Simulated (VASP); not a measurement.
# ZnO (P6_3mc) in VASP: a series of runs

The runs below take ZnO through elastic constants, with PBEsol.

Program: VASP 6.6.1. These are calculated values, not measurements. Logs are shortened: lines on timing, memory, paths and dates and some standing lists are left out, and cuts for length are marked.

## (1) The cell of the first run

It takes space group P6_3mc (No. 186, hexagonal). The conventional cell has a = 3.166 Å, b = 3.166 Å, c = 5.111 Å, α = 90.00°, β = 90.00°, γ = 120.00°. Zn (site symmetry 3m) has 4 O at 1.93 to 1.94 Å within 2.6 Å. Within 2.6 Å of O (site symmetry 3m) lie 4 Zn at 1.93 to 1.94 Å.

## (2) Elastic constants, PBEsol

The input, INCAR:

```
  PREC = Accurate
  ENCUT = 600
  EDIFF = 1E-8
  ISMEAR = 0
  SIGMA = 0.01
  LREAL = False
  LASPH = True
  NELM = 80
  ALGO = Normal
  ISIF = 3
  LWAVE = False
  LCHARG = False
  GGA = PS
  IBRION = 6
  NFREE = 2
  POTIM = 0.015
  NSW = 1
```

The input, KPOINTS:

```
Automatic mesh
0
Gamma
  8 8 4
```

The input, POSCAR:

```
ZnO
1.0
    3.1655873454      0.0000000000      0.0000000000
   -1.5827936727      2.7414790590      0.0000000000
    0.0000000000      0.0000000000      5.1107356917
Zn O
2 2
Direct
    0.3333333333      0.6666666667      0.5000973895
    0.6666666667      0.3333333333      0.0000973895
    0.6666666667      0.3333333333      0.3789126105
    0.3333333333      0.6666666667      0.8789126105
```

Potentials or basis: VASP PAW PBE potentials, release 64 (Zn, O).

Launch:

```sh
$ cat potpaw_PBE.64/Zn/POTCAR potpaw_PBE.64/O/POTCAR > POTCAR
$ mpirun -np 1 vasp_std > vasp.out
```

OUTCAR:

```text
PREC = Accurate
   ENCUT = 600
   EDIFF = 1E-8
   ISMEAR = 0
   LREAL = False
   LASPH = True
   NELM = 80
   ISIF = 3
   GGA = PS
   IBRION = 6
   NFREE = 2
   POTIM = 0.015
   NSW = 1

 ion  position               nearest neighbor table
   1  0.333  0.667  0.500-   3 1.93   3 1.93   3 1.93   4 1.94
   2  0.667  0.333  0.000-   4 1.93   4 1.93   4 1.93   3 1.94
   3  0.667  0.333  0.379-   1 1.93   1 1.93   1 1.93   2 1.94
   4  0.333  0.667  0.879-   2 1.93   2 1.93   2 1.93   1 1.94

  LATTYP: Found a hexagonal cell.
 ALAT       =     3.1655873454
 C/A-ratio  =     1.6144668063

  Lattice vectors:

 A1 = (   3.1655873454,   0.0000000000,   0.0000000000)
 A2 = (  -1.5827936727,   2.7414790590,   0.0000000000)
 A3 = (   0.0000000000,   0.0000000000,   5.1107356917)

Analysis of symmetry for initial positions (statically):
=====================================================================
 Subroutine PRICEL returns:
 Original cell was already a primitive cell.

 Routine SETGRP: Setting up the symmetry group for a
 hexagonal supercell.

 Subroutine GETGRP returns: Found 12 space group operations
 (whereof  6 operations were pure point group operations)
 out of a pool of 24 trial point group operations.

The static configuration has the point symmetry C_3v.
 The point group associated with its full space group is C_6v.

Analysis of symmetry for dynamics (positions and initial velocities):
=====================================================================
 Subroutine PRICEL returns:
 Original cell was already a primitive cell.

 Routine SETGRP: Setting up the symmetry group for a
 hexagonal supercell.

 Subroutine GETGRP returns: Found 12 space group operations
 (whereof  6 operations were pure point group operations)
 out of a pool of 24 trial point group operations.

The dynamic configuration has the point symmetry C_3v.
 The point group associated with its full space group is C_6v.

 Subroutine INISYM returns: Found 12 space group operations
 (whereof  6 operations are pure point group operations),
 and found     1 'primitive' translations

----------------------------------------------------------------------------------------

                                     Primitive cell

  volume of cell :      44.3530

  direct lattice vectors                    reciprocal lattice vectors
     3.165587345  0.000000000  0.000000000     0.315897144  0.182383301  0.000000000
    -1.582793673  2.741479059  0.000000000     0.000000000  0.364766602  0.000000000
     0.000000000  0.000000000  5.110735692     0.000000000  0.000000000  0.195666546

  length of vectors
     3.165587345  3.165587345  5.110735692     0.364766602  0.364766602  0.195666546

  position of ions in fractional coordinates (direct lattice)
     0.333333333  0.666666667  0.500097389
     0.666666667  0.333333333  0.000097389
     0.666666667  0.333333333  0.378912611
     0.333333333  0.666666667  0.878912611

  ion indices of the primitive-cell ions
   primitive index   ion index
                 1           1
                 2           2
                 3           3
                 4           4
[... 117 lines left out ...]
  ---------------------------------------------------
  ext. energy  EPLUGINS =         0.00000000
  ---------------------------------------------------
  free energy    TOTEN  =       -19.30998273 eV

  energy without entropy =      -19.30998273  energy(sigma->0) =      -19.30998273

------------------------ aborting loop because EDIFF is reached ----------------------------------------

  FORCE on cell =-STRESS in cart. coord.  units (eV):
  Direction    XX          YY          ZZ          XY          YZ          ZX
  --------------------------------------------------------------------------------------
  -------------------------------------------------------------------------------------
  Total        3.0751977      3.0751977      3.0784520      0.0000000      0.0000000      0.0000000
  in kB      111.0864194    111.0864194    111.2039741      0.0000000      0.0000000      0.0000000
  external PRESSURE =     111.1256043 kB  Pullay stress =       0.0000000 kB
[... 95 lines left out ...]
  FREE ENERGIE OF THE ION-ELECTRON SYSTEM (eV)
  ---------------------------------------------------
  free  energy   TOTEN  =       -19.2526520330 eV

  energy  without entropy=      -19.2526520330  energy(sigma->0) =      -19.25265203

[... ionic steps 4 to 18 ...]

--------------------------------------- Ionic step       19  -------------------------------------------

 number of electron      35.9999990 magnetization

------------------------ aborting loop because EDIFF is reached ----------------------------------------
[... 71 lines left out ...]
--------------------------------------- Ionic step       21  -------------------------------------------

 number of electron      35.9999993 magnetization

 Free energy of the ion-electron system (eV)
  ---------------------------------------------------
  ext. energy  EPLUGINS =         0.00000000
  ---------------------------------------------------
  free energy    TOTEN  =       -19.30838551 eV

  energy without entropy =      -19.30838551  energy(sigma->0) =      -19.30838551

 E-fermi :   1.7948     XC(G=0): -11.5706

 val. band max:        1.7231242796   @ k =   0.0000   0.0000   0.0000
 cond. band min:       2.5001433480   @ k =   0.0000   0.0000   0.0000
 fundamental gap:      0.7770190684
 Fermi energy:         1.7948248444

 k-point     1 :       0.0000    0.0000    0.0000
  band No.  band energies     occupation
      1     -16.9296      2.00000
      2     -16.0724      2.00000
      3      -4.6017      2.00000
      4      -4.3686      2.00000
      5      -4.3686      2.00000
      6      -4.3447      2.00000
[... 589 lines left out ...]
     21      10.6507      0.00000
     22      10.7245      0.00000

 [... further k-points ...]

------------------------ aborting loop because EDIFF is reached ----------------------------------------

  FORCE on cell =-STRESS in cart. coord.  units (eV):
  Direction    XX          YY          ZZ          XY          YZ          ZX
  --------------------------------------------------------------------------------------
  -------------------------------------------------------------------------------------
  Total        2.9771164      2.9771164      3.2793908      0.0000000      0.0000000      0.0000000
  in kB      107.5433956    107.5433956    118.4625569      0.0000000      0.0000000      0.0000000
  external PRESSURE =     111.1831160 kB  Pullay stress =       0.0000000 kB
[... 19 lines left out ...]
  FREE ENERGIE OF THE ION-ELECTRON SYSTEM (eV)
  ---------------------------------------------------
  free  energy   TOTEN  =       -19.3083855053 eV

  energy  without entropy=      -19.3083855053  energy(sigma->0) =      -19.30838551

 INTERNAL STRAIN TENSORS FROM STRAINED CELLS
 ============================================

 INTERNAL STRAIN TENSOR FOR ION    1 for displacements in x,y,z  (eV/Angst):
          X           Y           Z          XY          YZ          ZX
  --------------------------------------------------------------------------------
  x     0.00000    -0.00000    -0.00000   -10.11803    -0.00000    -6.47313
  y   -10.15482    10.18670     0.00000    -0.00011    -6.46824     0.00002
  z    -6.55377    -6.56160    12.92017    -0.00018    -0.00472     0.00005

 INTERNAL STRAIN TENSORS FROM DISPLACED ATOMS
 ============================================

 INTERNAL STRAIN TENSOR FOR ION    1 for displacements in x,y,z  (eV/Angst):
          X           Y           Z          XY          YZ          ZX
  --------------------------------------------------------------------------------
  x     0.00000     0.00000     0.00000   -10.13639     0.00000    -6.47462
  y   -10.13639    10.13639     0.00000    -0.00000    -6.47462     0.00000
  z    -6.54123    -6.54123    12.83603     0.00000     0.00000     0.00000

 INTERNAL STRAIN TENSOR FOR ION    4 for displacements in x,y,z  (eV/Angst):
          X           Y           Z          XY          YZ          ZX
  --------------------------------------------------------------------------------
  x     0.00000     0.00000    -0.00000   -11.12000    -0.00000     6.47957
  y   -11.12000    11.12000     0.00000     0.00000     6.47957     0.00000
  z     6.53210     6.53210   -12.86053     0.00000     0.00000     0.00000

 Eigenvectors and eigenvalues of the dynamical matrix
 ----------------------------------------------------

   1 f  =   17.486156 THz   109.868757 2PiTHz  583.275374 cm-1    72.316897 meV
             X         Y         Z           dx          dy          dz
     -0.000000  1.827653  2.555866     0.000000    0.000000   -0.127813
      1.582794  0.913826  0.000498    -0.000000   -0.000000    0.127813
      1.582794  0.913826  1.936522    -0.000000   -0.000000   -0.695459
     -0.000000  1.827653  4.491890     0.000000    0.000000    0.695459
[... 71 lines left out ...]
  12 f/i=    0.005726 THz     0.035977 2PiTHz    0.190994 cm-1     0.023680 meV
             X         Y         Z           dx          dy          dz
     -0.000000  1.827653  2.555866     0.000000   -0.000000    0.633945
      1.582794  0.913826  0.000498     0.000000   -0.000000    0.633945
      1.582794  0.913826  1.936522     0.000000   -0.000000    0.313231
     -0.000000  1.827653  4.491890     0.000000   -0.000000    0.313231

--------------------------------------------------------------------------------------------------------

 ELASTIC MODULI CONTR FROM IONIC RELAXATION (kBar)
 Direction    XX          YY          ZZ          XY          YZ          ZX
 --------------------------------------------------------------------------------
 XX       -1152.6451    431.5710    708.6623      0.0000      0.0000     -0.0000
 YY         431.5710  -1152.6451    708.6623      0.0000      0.0000      0.0000
 ZZ         708.6623    708.6623  -1392.9282     -0.0000     -0.0000      0.0000
 XY           0.0000      0.0000     -0.0000   -792.1080     -0.0000      0.0000
 YZ           0.0000      0.0000     -0.0000     -0.0000   -323.9363      0.0000
 ZX          -0.0000      0.0000      0.0000     -0.0000      0.0000   -323.9360
 --------------------------------------------------------------------------------

 TOTAL ELASTIC MODULI (kBar)
 Direction    XX          YY          ZZ          XY          YZ          ZX
 --------------------------------------------------------------------------------
 XX        2222.8419   1661.1443   1536.0197      0.0000      0.0000     -0.0000
 YY        1661.1443   2222.8419   1536.0197      0.0000      0.0000      0.0000
 ZZ        1536.0197   1536.0197   2374.1635     -0.0000     -0.0000      0.0000
 XY           0.0000      0.0000     -0.0000    280.8488     -0.0000      0.0000
 YZ           0.0000      0.0000     -0.0000     -0.0000    269.5062      0.0000
 ZX          -0.0000      0.0000      0.0000     -0.0000      0.0000    269.5064
 --------------------------------------------------------------------------------
```

Wall time 31 min (1 thread of Oxide Virtual Turin-like, shared host); peak memory 0.34 GiB.

What came out:

```
Voigt bulk modulus                                      : 192 GPa
Highest phonon frequency at Γ, LO-TO splitting left out : 583 cm⁻¹
```

Phonon frequencies in cm⁻¹ (negative: imaginary):
```csv
q point,frequencies
"(0.000, 0.000, 0.000)",0 0 0 74 74 267 426 445 445 481 481 583
```

Elastic tensor in Voigt notation (GPa, in the Cartesian axes of the cell as first typed):
```
233 177 165   0   0   0
177 233 165   0   0   0
165 165 249   0   0   0
  0   0   0  27   0   0
  0   0   0   0  27   0
  0   0   0   0   0  28
```

Clamped-ion elastic tensor (GPa):
```
349 134  94   0   0   0
134 349  94   0   0   0
 94  94 388   0   0   0
  0   0   0  59   0   0
  0   0   0   0  59   0
  0   0   0   0   0 107
```

On the elastic constants: the cell is under a pressure of 11.1 GPa, the mean of the first three numbers on the first "in kB" line of OUTCAR. By convention, VASP's IBRION = 6 tables give the curvature of the energy in logarithmic strain, while the moduli and stability follow from the slopes of stress against strain. In a stressed cell the two differ by the pressure in the nine constants of the upper-left block (C11, C12, …, C33). So 11.1 GPa was added to those nine, and the others, such as C44, are unchanged. That makes C11 233 GPa in place of 222, and the Voigt bulk modulus 192 GPa in place of 181. The table in the OUTCAR excerpt is as VASP printed it.

Caveat: the cell is under stress, which shifts elastic constants; the PAW data sets were made with another functional, which shifts forces and pressure a little.

## (3) Elastic constants, PBEsol

This run uses another cell than the first one, of 11.27 Å³/atom.

The input, INCAR:

```
PREC = Accurate
ENCUT = 600
EDIFF = 1E-8
ISMEAR = 0
SIGMA = 0.01
LREAL = F
LASPH = T
NELM = 100
ALGO = Normal
ISIF = 3
LWAVE = F
LCHARG = F
GGA = PS
IBRION = 6
NFREE = 2
POTIM = 0.015
NSW = 1
```

The input, KPOINTS:

```
regular mesh
0
Gamma
  8 8 4
```

The input, POSCAR:

```
ZnO
1.0
    3.1832215622      0.0000000000      0.0000000000
   -1.5916107811      2.7567507387      0.0000000000
    0.0000000000      0.0000000000      5.1386657934
Zn O
2 2
Direct
    0.3333333333      0.6666666667      0.5000707551
    0.6666666667      0.3333333333      0.0000707551
    0.6666666667      0.3333333333      0.3789392449
    0.3333333333      0.6666666667      0.8789392449
```

Potentials or basis: VASP PAW PBE potentials, release 64 (Zn, O).

Launch:

```sh
$ cat potpaw_PBE.64/Zn/POTCAR potpaw_PBE.64/O/POTCAR > POTCAR
$ mpirun -np 1 vasp_std > vasp.out
```

OUTCAR:

```text
PREC = Accurate
   ENCUT = 600
   EDIFF = 1E-8
   ISMEAR = 0
   LREAL = F
   LASPH = T
   NELM = 100
   ISIF = 3
   GGA = PS
   IBRION = 6
   NFREE = 2
   POTIM = 0.015
   NSW = 1

 ion  position               nearest neighbor table
   1  0.333  0.667  0.500-   3 1.94   3 1.94   3 1.94   4 1.95
   2  0.667  0.333  0.000-   4 1.94   4 1.94   4 1.94   3 1.95
[... 1147 lines left out ...]
  12 f/i=    0.001636 THz     0.010279 2PiTHz    0.054571 cm-1     0.006766 meV
             X         Y         Z           dx          dy          dz
     -0.000000  1.837834  2.569696    -0.595297   -0.217669    0.000000
      1.591611  0.918917  0.000364    -0.595297   -0.217669    0.000000
      1.591611  0.918917  1.947242    -0.294374   -0.107637    0.000000
     -0.000000  1.837834  4.516575    -0.294374   -0.107637    0.000000

--------------------------------------------------------------------------------------------------------

 ELASTIC MODULI CONTR FROM IONIC RELAXATION (kBar)
 Direction    XX          YY          ZZ          XY          YZ          ZX
 --------------------------------------------------------------------------------
 XX       -1030.9098    393.5269    626.8008     -0.0000      0.0000      0.0000
 YY         393.5269  -1030.9098    626.8008      0.0000      0.0000      0.0000
 ZZ         626.8008    626.8008  -1232.7885      0.0000     -0.0000     -0.0000
 XY          -0.0000      0.0000      0.0000   -712.2183     -0.0000     -0.0000
 YZ          -0.0000      0.0000     -0.0000     -0.0000   -286.0256      0.0000
 ZX           0.0000      0.0000     -0.0000     -0.0000      0.0000   -286.0253
 --------------------------------------------------------------------------------

 TOTAL ELASTIC MODULI (kBar)
 Direction    XX          YY          ZZ          XY          YZ          ZX
 --------------------------------------------------------------------------------
 XX        2168.2689   1544.7113   1415.2632     -0.0000      0.0000      0.0000
 YY        1544.7113   2168.2689   1415.2632      0.0000      0.0000      0.0000
 ZZ        1415.2632   1415.2632   2326.2152      0.0000     -0.0000     -0.0000
 XY          -0.0000      0.0000      0.0000    311.7788     -0.0000     -0.0000
 YZ          -0.0000      0.0000     -0.0000     -0.0000    294.9437      0.0000
 ZX           0.0000      0.0000     -0.0000     -0.0000      0.0000    294.9439
 --------------------------------------------------------------------------------
```

Wall time 28 min (1 thread of Oxide Virtual Turin-like, shared host); peak memory 0.34 GiB.

Results:

| Quantity | Value |
| --- | --- |
| Voigt bulk modulus | 179 GPa |
| Highest phonon frequency at Γ, LO-TO splitting left out | 570 cm⁻¹ |

Phonon frequencies in cm⁻¹ (negative: imaginary):
| q point | frequencies |
| --- | --- |
| (0.000, 0.000, 0.000) | 0 0 0 78 78 264 412 431 431 466 466 570 |

Elastic tensor in Voigt notation (GPa, in the Cartesian axes of the cell as first typed):
```
225 162 150   0   0   0
162 225 150   0   0   0
150 150 241   0   0   0
  0   0   0  29   0   0
  0   0   0   0  29   0
  0   0   0   0   0  31
```

Clamped-ion elastic tensor (GPa):
```
328 123  87   0   0   0
123 328  87   0   0   0
 87  87 364   0   0   0
  0   0   0  58   0   0
  0   0   0   0  58   0
  0   0   0   0   0 102
```

On the elastic constants: here the cell is under a pressure of 8.0 GPa, so 8.0 GPa was added to the nine constants of the upper-left block (C11, C12, …, C33). That makes C11 225 GPa in place of 217, and the Voigt bulk modulus 179 GPa in place of 171. The table in the OUTCAR excerpt is as VASP printed it.

Caveat: the cell is under stress, which shifts elastic constants; the PAW data sets were made with another functional, which shifts forces and pressure a little.
